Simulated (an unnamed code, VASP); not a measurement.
# CdS: VASP beside the unnamed code

```
CELL_PARAMETERS angstrom
0.00000 2.91650 2.91650
2.91650 0.00000 2.91650
2.91650 2.91650 0.00000
ATOMIC_POSITIONS crystal
Cd 0.00000 0.00000 0.00000
S 0.75000 0.75000 0.75000
```

Alike in both runs: task single point; functional PBE; k mesh 8 × 8 × 8; occupations gaussian, width 0.024 eV; no spin polarisation.

```csv
,VASP,unnamed code
version,VASP 6.6.1,unnamed code
potentials or method,"VASP PAW PBE potentials, release 64 (Cd, S), cutoff 520 eV","all-electron LAPW, scalar-relativistic"
```

The unnamed code gave:

```
gap on the k mesh at the Fermi level (eV) : 1.15
least direct gap on the mesh (eV)         : 1.15
pressure (GPa)                            : 2.9
```

Problem. Estimate VASP's values.

Solution. gap on the k mesh at the Fermi level (eV): 1.15; least direct gap on the mesh (eV): 1.15; pressure (GPa): 3.2.

The unnamed code ran all-electron here, and VASP with PAW potentials.

How long it took:

- unnamed code: 8.8 s of wall time on 1 thread of an Arm Neoverse V2, started by `dft run input.yaml --threads 1 --pin off --max-ram 3072MiB --backend cpu --events-out ev --progress --plain --runs-dir out`.

Each time is that of a single run on a host shared with other jobs, which can slow it. A run may also have computed things that aren't shown. The unnamed code was a development build.
